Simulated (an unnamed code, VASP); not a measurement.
**NaHF2 in VASP and in the unnamed code**

The input INCAR:

```
PREC     = Accurate       # precision mode
ENCUT    = 520            # plane-wave cutoff, eV
EDIFF    = 1E-7           # SCF threshold, eV
ISMEAR   = 0              # smearing method
SIGMA    = 0.05           # smearing width, eV
LREAL    = F              # projectors in reciprocal space
LASPH    = T              # aspherical terms in the spheres
NELM     = 80             # most SCF steps
ALGO     = Normal         # electronic algorithm
ISIF     = 2              # what is computed and relaxed
LWAVE    = F              # write WAVECAR
LCHARG   = T              # write CHGCAR
GGA      = PS             # functional
IVDW     = 12             # dispersion correction
LELF     = T              # ELF
LVHAR    = T            
NBANDS   = 19             # bands
```

The input KPOINTS:

```
regular mesh
0
Gamma
  9 9 9
```

Contents of POSCAR:

```
NaHF2
1.0
    1.6739000000      0.9664266156      5.2271000000
   -1.6739000000      0.9664266156      5.2271000000
    0.0000000000     -1.9328532312      5.2271000000
Na H F
1 1 2
Direct
    0.0000000000      0.0000000000      0.0000000000
    0.5000000000      0.5000000000      0.5000000000
    0.4168825606      0.4168825606      0.4168825606
    0.5831174394      0.5831174394      0.5831174394
```

Input for the unnamed code:

```yaml
crystal:
  lattice:
    - [1.6739, 0.9664266156, 5.2271]
    - [-1.6739, 0.9664266156, 5.2271]
    - [0.0, -1.9328532312, 5.2271]
  atoms:
    - { symbol: Na, position: [0.0, 0.0, 0.0] }
    - { symbol: H, position: [0.5, 0.5, 0.5] }
    - { symbol: F, position: [0.4168825606, 0.4168825606, 0.4168825606] }
    - { symbol: F, position: [0.5831174394, 0.5831174394, 0.5831174394] }
basis:
  ecutwfc: 520.0
kpoints:
  mp_grid: { grid: [9, 9, 9] }
hamiltonian:
  xc: pbesol
  pseudopotentials: { kind: paw }
  dispersion: d3bj
scf:
  occupations: { method: gaussian, width: 0.05 }
output:
  forces: true
  stress: true
  eigenvalues: true
```

Alike in both runs: task single point; functional PBEsol; dispersion D3(BJ); k mesh 9 × 9 × 9; occupations gaussian, width 0.05 eV; no spin polarisation.

```csv
,VASP,unnamed code
version,VASP 6.6.1,unnamed code
potentials or method,"VASP PAW PBE potentials, release 64 (Na_pv, H, F)","scalar-relativistic, plane waves, PAW"
plane-wave cutoff (eV),520,520
valence electrons in the cell,22,24
```

|  | VASP | unnamed code | unnamed code less VASP |
| --- | --- | --- | --- |
| gap on the k mesh at the Fermi level (eV) | 6.14 | 6.17 | +0.023 |
| least direct gap on the mesh (eV) | 6.28 | 6.30 | +0.023 |
| pressure (GPa) | -8.9 | -8.7 | +0.20 |
| traceless stress, the component that is largest in VASP (GPa) | -16.75 | -16.82 | -0.076 |
| rms of the force components (eV/Å) | 0.908 | 0.907 | -0.0013 |

VASP's potentials were made for PBE, not for PBEsol. Atom by atom the forces differ by 0.001 eV/Å (rms over components). VASP's potentials hold 22 valence electrons a cell and the unnamed code's 24, so a difference there can come from the potentials and not from the codes.

Cost of the runs:

- unnamed code: 7.5 s of wall time on 1 thread of an Arm Neoverse N1, started by `dft run input.yaml --threads 1 --pin off --max-ram 2048MiB --backend cpu --events-out ev --progress --plain --runs-dir out`.

Each run was timed once on a host shared with other jobs, which can slow it. A run may also have computed things that aren't shown. The unnamed code was a development build. These times show the scale of the cost.
